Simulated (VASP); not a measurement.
# MgSe (F-43m) in VASP: settings compared

Aim: see how the results for MgSe move with the level of theory and the settings. Levels: PBEsol, r2SCAN+rVV10. Tasks: single point.

All numbers are computed with VASP 6.6.1; they aren't measurements. Logs are shortened: lines on timing, memory, paths and dates and some standing lists are left out, and cuts for length are marked.

**1. The cell of the first run**

Symmetry: F-43m, No. 216, cubic system. The conventional cell has a = 5.937 Å, b = 5.937 Å, c = 5.937 Å, α = 90.00°, β = 90.00°, γ = 90.00°. Within 3.4 Å of Mg (site symmetry -43m) lie 4 Se at 2.57 Å. Se (site symmetry -43m) has 4 Mg at 2.57 Å within 3.4 Å.

**2. Single point, PBEsol**

Input file INCAR:

```
SYSTEM = MgSe
  ALGO = Normal
  EDIFF = 1E-6
  ENCUT = 600
  GGA = PS
  GGA_COMPAT = .FALSE.
  ISIF = 2
  ISMEAR = -1
  LASPH = .TRUE.
  LCHARG = .TRUE.
  LELF = .TRUE.
  LREAL = .FALSE.
  LVHAR = .TRUE.
  LWAVE = .FALSE.
  NBANDS = 11
  NELM = 120
  PREC = Accurate
  SIGMA = 0.03
```

Input file KPOINTS:

```
k-points
0
G
  6 6 6
  0 0 0
```

Input file POSCAR:

```
MgSe
1.0
    0.0000000000      2.9685984084      2.9685984084
    2.9685984084      0.0000000000      2.9685984084
    2.9685984084      2.9685984084      0.0000000000
Mg Se
1 1
Direct
    0.0000000000      0.0000000000      0.0000000000
    0.2500000000      0.2500000000      0.2500000000
```

Potentials or basis: VASP PAW PBE potentials, release 64 (Mg, Se).

Run with:

```sh
$ cat potpaw_PBE.64/Mg/POTCAR potpaw_PBE.64/Se/POTCAR > POTCAR
$ mpirun -np 1 vasp_std > vasp.out
```

OUTCAR:

```text
SYSTEM = MgSe
   EDIFF = 1E-6
   ENCUT = 600
   GGA = PS
   ISIF = 2
   ISMEAR = -1
   LASPH = .TRUE.
   LREAL = .FALSE.
   NELM = 120
   PREC = Accurate

 ion  position               nearest neighbor table
   1  0.000  0.000  0.000-   2 2.57   2 2.57   2 2.57   2 2.57
   2  0.250  0.250  0.250-   1 2.57   1 2.57   1 2.57   1 2.57

  LATTYP: Found a face centered cubic cell.
 ALAT       =     5.9371968168

  Lattice vectors:

 A1 = (   0.0000000000,   2.9685984084,   2.9685984084)
 A2 = (   2.9685984084,   0.0000000000,   2.9685984084)
 A3 = (   2.9685984084,   2.9685984084,   0.0000000000)

Analysis of symmetry for initial positions (statically):
=====================================================================
 Subroutine PRICEL returns:
 Original cell was already a primitive cell.

 Routine SETGRP: Setting up the symmetry group for a
 face centered cubic supercell.

 Subroutine GETGRP returns: Found 24 space group operations
 (whereof 24 operations were pure point group operations)
 out of a pool of 48 trial point group operations.

The static configuration has the point symmetry T_d .

Analysis of symmetry for dynamics (positions and initial velocities):
=====================================================================
 Subroutine PRICEL returns:
 Original cell was already a primitive cell.

 Routine SETGRP: Setting up the symmetry group for a
 face centered cubic supercell.

 Subroutine GETGRP returns: Found 24 space group operations
 (whereof 24 operations were pure point group operations)
 out of a pool of 48 trial point group operations.

The dynamic configuration has the point symmetry T_d .

 Subroutine INISYM returns: Found 24 space group operations
 (whereof 24 operations are pure point group operations),
 and found     1 'primitive' translations

----------------------------------------------------------------------------------------

                                     Primitive cell

  volume of cell :      52.3220

  direct lattice vectors                    reciprocal lattice vectors
     0.000000000  2.968598408  2.968598408    -0.168429653  0.168429653  0.168429653
     2.968598408  0.000000000  2.968598408     0.168429653 -0.168429653  0.168429653
     2.968598408  2.968598408  0.000000000     0.168429653  0.168429653 -0.168429653

  length of vectors
     4.198232130  4.198232130  4.198232130     0.291728717  0.291728717  0.291728717

  position of ions in fractional coordinates (direct lattice)
     0.000000000  0.000000000  0.000000000
     0.250000000  0.250000000  0.250000000

  ion indices of the primitive-cell ions
   primitive index   ion index
                 1           1
                 2           2

----------------------------------------------------------------------------------------

 KPOINTS: k-points

Automatic generation of k-mesh.
 Grid dimensions read from file:
 generate k-points for:    6    6    6

 Generating k-lattice:

  Cartesian coordinates                     Fractional coordinates (reciprocal lattice)
    -0.028071609  0.028071609  0.028071609     0.166666667  0.000000000  0.000000000
     0.028071609 -0.028071609  0.028071609     0.000000000  0.166666667  0.000000000
     0.028071609  0.028071609 -0.028071609     0.000000000  0.000000000  0.166666667

  Length of vectors
     0.048621453  0.048621453  0.048621453

  Shift w.r.t. Gamma in fractional coordinates (k-lattice)
     0.000000000  0.000000000  0.000000000

 Subroutine IBZKPT returns following result:
 ===========================================

 Found     16 irreducible k-points:

 Following reciprocal coordinates:
            Coordinates               Weight
  0.000000  0.000000  0.000000      1.000000
  0.166667  0.000000  0.000000      8.000000
  0.333333  0.000000  0.000000      8.000000
  0.500000  0.000000  0.000000      4.000000
  0.166667  0.166667  0.000000      6.000000
  0.333333  0.166667  0.000000     24.000000
[... 8 lines left out ...]
 -0.333333  0.333333  0.166667     24.000000
 -0.333333  0.500000  0.166667     12.000000
   k-points           NKPTS =     16   k-points in BZ     NKDIM =     16   number of bands    NBANDS=     11
   number of dos      NEDOS =    301   number of ions     NIONS =      2
   total plane-waves  NPLWV =  46656
   dimension x,y,z NGX =    36 NGY =   36 NGZ =   36
   dimension x,y,z NGXF=    72 NGYF=   72 NGZF=   72
   ions per type =               1   1
   NGX,Y,Z   is equivalent  to a cutoff of  14.26, 14.26, 14.26 a.u.
   NGXF,Y,Z  is equivalent  to a cutoff of  28.51, 28.51, 28.51 a.u.
 SYSTEM =  MgSe
   PREC   = accura    normal or accurate (medium, high low for compatibility)
   ISTART =      0    job   : 0-new  1-cont  2-samecut
   ICHARG =      2    charge: 1-file 2-atom 10-const
   ISPIN  =      1    spin polarized calculation?
   LNONCOLLINEAR =      F non collinear calculations
   LSORBIT =      F    spin-orbit coupling
   LASPH  =      T    aspherical Exc in radial PAW
   ENCUT  =  600.0 eV  44.10 Ry    6.64 a.u.   8.38  8.38  8.38*2*pi/ulx,y,z
   NELM   =    120;   NELMIN=  2; NELMDL= -5     # of ELM steps
   EDIFF  = 0.1E-05   stopping-criterion for ELM
   LREAL  =      F    real-space projection
   EDIFFG = 0.1E-04   stopping-criterion for IOM
   NSW    =      0    number of steps for IOM
   IBRION =     -1    ionic relax: 0-MD 1-quasi-New 2-CG
   NFREE  =      0    steps in history (QN), initial steepest desc. (CG)
   ISIF   =      2    stress and relaxation
   ISYM   =      2    0-nonsym 1-usesym 2-fastsym
   POTIM  = 0.5000    time-step for ionic-motion
   TEBEG  =    0.0;   TEEND  =   0.0 temperature during run
   PSTRESS=    0.0 pullay stress
   NELECT =       8.0000    total number of electrons
   NUPDOWN=      -1.0000    fix difference up-down
   EMIN   =  10.00;   EMAX   =-10.00  energy-range for DOS
   EFERMI =   0.00;   METHOD = LEGACY
   ISMEAR =    -1;   SIGMA  =   0.03  broadening in eV -4-tet -1-fermi 0-gaus
   EFERMI_NEDOS =   21; number of points for ismear=-14 and -15
   IALGO  =     38    algorithm
   IMIX   =      4    mixing-type and parameters
     AMIX     =   0.40;   BMIX     =  1.00
     AMIX_MAG =   1.60;   BMIX_MAG =  1.00
  volume/ion in A,a.u.               =      26.16       176.54
  Fermi-wavevector in a.u.,A,eV,Ry     =   0.875407  1.654279 10.426655  0.766338
  Thomas-Fermi vector in A             =   1.995074
   LORBIT       =      0    0 simple, 1 ext, 2 COOP (PROOUT), +10 PAW based schemes
   GGA     = PS    functional components
   LHFCALC =     F    Hartree Fock is set to
   AEXX    =    0.0000 exact exchange contribution
   IVDW    =     0    specifies the selected vdW correction
   LEPSILON=     F    determine dielectric tensor
   LRPA    =     F    only Hartree local field effects (RPA)
 non-spin polarized calculation
  energy-cutoff  :      600.00
  volume of cell :       52.32
 maximum number of plane-waves:      1807
 NGX is ok and might be reduce to    36
   NGX = 17   NGY = 17   NGZ = 17

 number of electron       8.0000000 magnetization

 Free energy of the ion-electron system (eV)
  ---------------------------------------------------
  ext. energy  EPLUGINS =         0.00000000
  ---------------------------------------------------
  free energy    TOTEN  =        -8.00494135 eV

  energy without entropy =       -8.00494135  energy(sigma->0) =       -8.00494135

 E-fermi :   1.2498     XC(G=0):  -8.3722

 val. band max:        0.6101210329   @ k =   0.0000   0.0000   0.0000
 cond. band min:       3.1313790505   @ k =   0.0000   0.0000   0.0000
 fundamental gap:      2.5212580176
 Fermi energy:         1.2498222873

 k-point     1 :       0.0000    0.0000    0.0000
  band No.  band energies     occupation
      1     -11.0294      2.00000
      2       0.6101      2.00000
      3       0.6101      2.00000
      4       0.6101      2.00000
      5       3.1314      0.00000
      6       7.6782      0.00000
      7       7.6782      0.00000
      8       7.6782      0.00000
      9      10.8681      0.00000
     10      10.8681      0.00000
     11      12.1791      0.00000

 k-point     2 :       0.1667    0.0000    0.0000
  band No.  band energies     occupation
      1     -10.9014      2.00000
      2      -0.6009      2.00000
      3       0.5073      2.00000
      4       0.5073      2.00000
      5       4.2360      0.00000
      6       7.4788      0.00000
      7       7.9337      0.00000
      8       7.9337      0.00000
      9      10.1483      0.00000
     10      10.1483      0.00000
     11      11.8380      0.00000

 k-point     3 :       0.3333    0.0000    0.0000
  band No.  band energies     occupation
      1     -10.6192      2.00000
      2      -2.0646      2.00000
      3       0.3231      2.00000
      4       0.3231      2.00000
      5       4.8095      0.00000
      6       7.7311      0.00000
      7       7.7311      0.00000
      8       8.2005      0.00000
      9      11.0155      0.00000
     10      11.0155      0.00000
     11      11.2159      0.00000

 k-point     4 :       0.5000    0.0000    0.0000
  band No.  band energies     occupation
      1     -10.4616      2.00000
      2      -2.6519      2.00000
      3       0.2397      2.00000
      4       0.2397      2.00000
      5       4.7540      0.00000
      6       7.4716      0.00000
      7       7.4716      0.00000
      8       8.6376      0.00000
      9      12.0735      0.00000
     10      13.3877      0.00000
     11      13.3877      0.00000
[... 127 lines left out ...]
 k-point    14 :       0.5000    0.3333    0.1667
  band No.  band energies     occupation
      1     -10.4270      2.00000
      2      -2.0001      2.00000
      3      -0.8115      2.00000
      4      -0.1593      2.00000
      5       5.6969      0.00000
      6       6.8146      0.00000
      7       7.3443      0.00000
      8       9.7109      0.00000
      9      10.4923      0.00000
     10      12.8383      0.00000
     11      14.2868      0.00000

 k-point    15 :      -0.3333    0.3333    0.1667
  band No.  band energies     occupation
      1     -10.3203      2.00000
      2      -2.1008      2.00000
      3      -1.1727      2.00000
      4      -0.3730      2.00000
      5       5.8294      0.00000
      6       6.7866      0.00000
      7       8.3828      0.00000
      8       9.1885      0.00000
      9      10.6356      0.00000
     10      12.6471      0.00000
     11      14.2274      0.00000

 k-point    16 :      -0.3333    0.5000    0.1667
  band No.  band energies     occupation
      1     -10.2720      2.00000
      2      -2.0764      2.00000
      3      -1.0541      2.00000
      4      -0.7531      2.00000
      5       5.0500      0.00000
      6       6.6837      0.00000
      7       8.9916      0.00000
      8       9.4134      0.00000
      9      11.9900      0.00000
     10      13.4718      0.00000
     11      14.1276      0.00000

------------------------ aborting loop because EDIFF is reached ----------------------------------------

  FORCE on cell =-STRESS in cart. coord.  units (eV):
  Direction    XX          YY          ZZ          XY          YZ          ZX
  --------------------------------------------------------------------------------------
  -------------------------------------------------------------------------------------
  Total        0.0001319      0.0001319      0.0001319     -0.0000000      0.0000000     -0.0000000
  in kB        0.0040384      0.0040384      0.0040384     -0.0000000      0.0000000     -0.0000000
  external PRESSURE =       0.0040384 kB  Pullay stress =       0.0000000 kB

 VOLUME and BASIS-vectors are now :
 -----------------------------------------------------------------------------
  energy-cutoff  :      600.00
  volume of cell :       52.32
      direct lattice vectors                 reciprocal lattice vectors
     0.000000000  2.968598408  2.968598408    -0.168429653  0.168429653  0.168429653
     2.968598408  0.000000000  2.968598408     0.168429653 -0.168429653  0.168429653
     2.968598408  2.968598408  0.000000000     0.168429653  0.168429653 -0.168429653

 POSITION                                       TOTAL-FORCE (eV/Angst)
 -----------------------------------------------------------------------------------
      0.00000      0.00000      0.00000        -0.000000     -0.000000     -0.000000
      1.48430      1.48430      1.48430         0.000000      0.000000      0.000000
 -----------------------------------------------------------------------------------
    total drift:                                0.000000      0.000000      0.000000

  FREE ENERGIE OF THE ION-ELECTRON SYSTEM (eV)
  ---------------------------------------------------
  free  energy   TOTEN  =        -8.0049413523 eV

  energy  without entropy=       -8.0049413523  energy(sigma->0) =       -8.00494135
```

It took 15 s on 1 thread of AMD EPYC 7R13, shared host; peak memory 0.21 GiB.

Results:

```
Free energy            : -8.0049 eV
Pressure               : 0.0 GPa
Band gap on the k mesh : 2.52 eV
```

Levels at points of the mesh, in eV from the valence-band top:
| k point | band 1 | band 2 | band 3 | band 4 | band 5 | band 6 | band 7 | band 8 |
| --- | --- | --- | --- | --- | --- | --- | --- | --- |
| (0.00, 0.00, 0.00) | -11.64 | 0.00 | 0.00 | 0.00 | 2.52 | 7.07 | 7.07 | 7.07 |
| (0.50, 0.00, 0.00) | -11.07 | -3.26 | -0.37 | -0.37 | 4.14 | 6.86 | 6.86 | 8.03 |
| (0.50, 0.50, 0.00) | -10.89 | -2.98 | -1.13 | -1.13 | 3.28 | 4.82 | 10.64 | 11.20 |

Caveat: the structure was generated, so it needn't be the stable form of MgSe; the PAW data sets were made with another functional, which shifts forces and pressure a little.

**3. Single point, r2SCAN+rVV10**

This run uses another cell than the first one, of 26.04 Å³/atom.

Input file POSCAR:

```
MgSe
1.0
    0.0000000000      2.9641440249      2.9641440249
    2.9641440249      0.0000000000      2.9641440249
    2.9641440249      2.9641440249      0.0000000000
Mg Se
1 1
Direct
    0.0000000000      0.0000000000      0.0000000000
    0.2500000000      0.2500000000      0.2500000000
```

Input file INCAR.step1:

```
SYSTEM = MgSe
PREC     = Accurate       ! precision mode
ENCUT    = 660            ! plane-wave cutoff, eV
ISMEAR   = -1             ! smearing method
SIGMA    = 0.03           ! smearing width, eV
LREAL    = .False.        ! projectors in reciprocal space
LASPH    = .True.         ! aspherical terms in the spheres
NELM     = 120            ! most SCF steps
NBANDS   = 11             ! bands
GGA      = PE             ! functional
ALGO     = Normal         ! electronic algorithm
EDIFF    = 1E-5           ! SCF threshold, eV
LWAVE    = .True.         ! write WAVECAR
LCHARG   = .False.        ! write CHGCAR
GGA_COMPAT= .False.
```

Input file INCAR.step2:

```
SYSTEM = MgSe
PREC     = Accurate       ! precision mode
ENCUT    = 660            ! plane-wave cutoff, eV
EDIFF    = 1E-6           ! SCF threshold, eV
ISMEAR   = -1             ! smearing method
SIGMA    = 0.03           ! smearing width, eV
LREAL    = .False.        ! projectors in reciprocal space
LASPH    = .True.         ! aspherical terms in the spheres
NELM     = 120            ! most SCF steps
ALGO     = Normal         ! electronic algorithm
ISIF     = 2              ! what is computed and relaxed
LWAVE    = .False.        ! write WAVECAR
LCHARG   = .True.         ! write CHGCAR
METAGGA  = R2SCAN         ! meta-GGA
LMIXTAU  = .True.       
LUSE_VDW = .True.       
IVDW_NL  = 2            
BPARAM   = 11.95        
CPARAM   = 0.0093       
LELF     = .True.         ! ELF
LVHAR    = .True.       
NBANDS   = 11             ! bands
ISTART   = 1            
GGA_COMPAT= .False.
```

Input file KPOINTS:

```
Automatic mesh
0
Gamma
  6 6 6
  0 0 0
```

Potentials or basis: VASP PAW PBE potentials, release 64 (Mg, Se).

Run with:

```sh
$ cat potpaw_PBE.64/Mg/POTCAR potpaw_PBE.64/Se/POTCAR > POTCAR
$ cp INCAR.step1 INCAR
$ mpirun -np 1 vasp_std > vasp.out
$ cp INCAR.step2 INCAR
$ mpirun -np 1 vasp_std > vasp.out
```

It took 2.2 min on 1 thread of AMD EPYC 7R13, shared host; peak memory 0.4 GiB.

The run converged. Its results:

- Free energy: -21.0958 eV
- Pressure: -0.2 GPa
- Band gap on the k mesh: 3.30 eV

Levels at points of the mesh, in eV from the valence-band top:
```
           k point  band 2  band 3  band 4  band 5  band 6  band 7
(0.00, 0.00, 0.00)    0.00    0.00    0.00    3.30    7.76    7.76
(0.50, 0.00, 0.00)   -3.26   -0.37   -0.37    4.89    7.50    7.50
(0.50, 0.50, 0.00)   -2.97   -1.14   -1.14    3.80    5.48   11.68
```

Caveat: the structure was generated, so it needn't be the stable form of MgSe; the PAW data sets were made with another functional, which shifts forces and pressure a little.

**4. Single point, r2SCAN+rVV10**

This run uses another cell than the first one, of 26.04 Å³/atom.

POSCAR is that of step 3.

Input file INCAR.step1:

```
PREC = Accurate ; ENCUT = 660
ISMEAR = -1 ; SIGMA = 0.03
LREAL = False ; LASPH = True
NELM = 120 ; NBANDS = 11
GGA = PE ; ALGO = Normal
EDIFF = 1E-5 ; LWAVE = True
LCHARG = False ; GGA_COMPAT = False
```

Input file INCAR.step2:

```
PREC = Accurate ; ENCUT = 660
EDIFF = 1E-6 ; ISMEAR = -1
SIGMA = 0.03 ; LREAL = False
LASPH = True ; NELM = 120
ALGO = Normal ; ISIF = 2
LWAVE = False ; LCHARG = False
METAGGA = R2SCAN ; LMIXTAU = True
LUSE_VDW = True ; IVDW_NL = 2
BPARAM = 11.95 ; CPARAM = 0.0093
NBANDS = 11 ; ISTART = 1
GGA_COMPAT = False
```

Input file KPOINTS:

```
Automatic mesh
0
Gamma
  8 8 8
```

Run with:

```sh
$ cat potpaw_PBE.64/Mg/POTCAR potpaw_PBE.64/Se/POTCAR > POTCAR
$ cp INCAR.step1 INCAR
$ mpirun -np 1 vasp_std > vasp.out
$ cp INCAR.step2 INCAR
$ mpirun -np 1 vasp_std > vasp.out
```

It took 1.7 min on 1 thread of AMD EPYC 7R13, shared host; peak memory 0.4 GiB.

It converged, with:

```yaml
Free_energy: -21.0965 eV
Pressure: -0.2 GPa
Band_gap_on_the_k_mesh: 3.30 eV
```

Levels at points of the mesh, in eV from the valence-band top:
| k point | band 2 | band 3 | band 4 | band 5 | band 6 | band 7 |
| --- | --- | --- | --- | --- | --- | --- |
| (0.00, 0.00, 0.00) | 0.00 | 0.00 | 0.00 | 3.30 | 7.76 | 7.76 |
| (0.50, 0.00, 0.00) | -3.26 | -0.37 | -0.37 | 4.89 | 7.50 | 7.50 |
| (0.50, 0.50, 0.00) | -2.97 | -1.14 | -1.14 | 3.80 | 5.48 | 11.68 |

Caveat: the structure was generated, so it needn't be the stable form of MgSe; the PAW data sets were made with another functional, which shifts forces and pressure a little.

**5. Overview**

| level | cell | k mesh | cutoff (eV) | gap on the mesh (eV) | pressure (GPa) |
| --- | --- | --- | --- | --- | --- |
| PBEsol | a = 4.198 Å, angles 60.0°, 2 atoms | 6 × 6 × 6 | 600 | 2.52 | 0.0 |
| r2SCAN+rVV10 | a = 4.192 Å, angles 60.0°, 2 atoms | 6 × 6 × 6 | 660 | 3.30 | -0.2 |
| r2SCAN+rVV10 | a = 4.192 Å, angles 60.0°, 2 atoms | 8 × 8 × 8 | 660 | 3.30 | -0.2 |

Alike in all rows: task single point; potentials or basis VASP PAW PBE potentials, release 64 (Mg, Se); no spin polarisation; smearing fermi-dirac 0.03 eV.

Caveats: the structure was generated, so it needn't be the stable form of MgSe; the PAW data sets were made with another functional, which shifts forces and pressure a little.

Total energies depend on the potentials used, so only differences within one code and one set of settings carry meaning.
